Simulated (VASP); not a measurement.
TaTl3P2, 6 atoms in the cell. It takes space group P6/mmm (No. 191, hexagonal). Conventional cell: a = 4.654 Å, b = 4.654 Å, c = 12.130 Å, α = 90.00°, β = 90.00°, γ = 120.00°. Within 3.8 Å of Ta (site symmetry 6/mmm) lie 2 Tl at 2.86 Å. Within 3.8 Å of Tl (site symmetry 6mm) lie 1 Ta at 2.86 Å and 1 Tl at 3.21 Å. Tl (site symmetry 6/mmm) has 6 P at 2.69 Å and 2 Tl at 3.21 Å within 3.5 Å. P (site symmetry -6m2) has 3 P at 2.69 Å and 3 Tl at 2.69 Å within 3.5 Å. The cell was generated, and may not be a known phase.

| Property | Result |
| --- | --- |
| Program | VASP 6.6.1 |
| Task | single point |
| Functional | PBE |
| Potentials or basis | VASP PAW PBE potentials, release 64 (Ta_pv, Tl_d, P) |
| Cutoff | 500 eV |
| k mesh | 4 × 4 × 2 |
| Occupations | gaussian, width 0.2 eV |
| Spin | no spin polarisation |
| Dipole correction | no |
| Further INCAR settings | ALGO = Normal; EDIFF = 1e-06; NBANDS = 39 |

Potentials or basis: VASP PAW PBE potentials, release 64 (Ta_pv, Tl_d, P).

Command:

```bash
$ cat potpaw_PBE.64/Ta_pv/POTCAR potpaw_PBE.64/Tl_d/POTCAR potpaw_PBE.64/P/POTCAR > POTCAR
$ mpirun -np 1 vasp_std > vasp.out
```

Hardware: 1 thread of Intel Xeon 8481C, on a shared host.

Problem. Estimate the wall time of this run.

Solution. Wall time 75 s on 1 thread of Intel Xeon 8481C, on a shared host, peak memory 0.36 GiB. Counts: scf iterations 17, k points 8.
